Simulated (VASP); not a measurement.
# Ni3Ge: relaxation of cell and atoms with r2SCAN

Ni3Ge:

```
CELL_PARAMETERS angstrom
3.57675 0.00000 0.00000
0.00000 3.57675 0.00000
0.00000 0.00000 3.57675
ATOMIC_POSITIONS crystal
Ni 0.50000 0.00000 0.50000
Ni 0.00000 0.50000 0.50000
Ni 0.50000 0.50000 0.00000
Ge 0.00000 0.00000 0.00000
```

```
Program                : VASP 6.6.1
Task                   : relaxation of cell and atoms
Functional             : r2SCAN
Potentials or basis    : VASP PAW PBE potentials, release 64 (Ni, Ge_d)
Cutoff                 : 600 eV
k mesh                 : 14 × 14 × 14
Occupations            : gaussian, width 0.1 eV
Spin                   : no spin polarisation
Dipole correction      : no
Further INCAR settings : ALGO = Normal; EDIFF = 1e-06; IBRION = 2; EDIFFG = -0.02; NSW = 70; ISIF = 3
```

```yaml
Relaxed_volume: 11.03 Å³/atom
Relaxed_cell: a = 3.534 Å, b = 3.534 Å, c = 3.534 Å, α = 90.00°, β = 90.00°, γ = 90.00°
Space_group_after_relaxing_to_0.1_Å: Pm-3m (No. 221)
Energy_gained_by_relaxing: 9.5 meV/atom
Ionic_steps: 3
Pressure_after_relaxing: 0.0 GPa
Band_gap_on_the_k_mesh: zero (bands 22 and 23 overlap by 0.26 eV)
```

The path:
| step | energy change (eV) | largest force (eV/Å) | pressure (GPa) | volume (Å³) |
| --- | --- | --- | --- | --- |
| 1 | 0.0000 | 0.0000 | -7.19 | 45.76 |
| 2 | 0.0077 | 0.0000 | 9.11 | 42.44 |
| 3 | -0.0380 | 0.0000 | 0.00 | 44.13 |

Final structure:
```xyz
4
Lattice="3.5338 0.0000 0.0000 0.0000 3.5338 0.0000 0.0000 0.0000 3.5338" Properties=species:S:1:pos:R:3 pbc="T T T"
Ni    1.7669    0.0000    1.7669
Ni    0.0000    1.7669    1.7669
Ni    1.7669    1.7669    0.0000
Ge    0.0000    0.0000    0.0000
```

Levels at points of the mesh, in eV from the Fermi level:
| k point | band 20 | band 21 | band 22 | band 23 | band 24 | band 25 |
| --- | --- | --- | --- | --- | --- | --- |
| (0.00, 0.00, 0.00) | -0.70 | -0.36 | 0.04 | 0.04 | 0.04 | 4.27 |
| (0.50, 0.00, 0.00) | -1.21 | -0.64 | 0.04 | 3.73 | 3.73 | 5.16 |
| (0.50, 0.50, 0.00) | -1.15 | -0.97 | -0.93 | 0.62 | 0.62 | 5.89 |
| (0.50, 0.50, 0.50) | -1.21 | -0.55 | -0.22 | -0.22 | -0.22 | 0.77 |

Wall time 17 min on 1 thread of Oxide Virtual Turin-like Processor, on a shared host, peak memory 0.26 GiB.

Caveat: the PAW data sets were made with another functional, which shifts forces and pressure a little. Spin polarisation is off, so any magnetic state and its effect on volume and gap are missing.
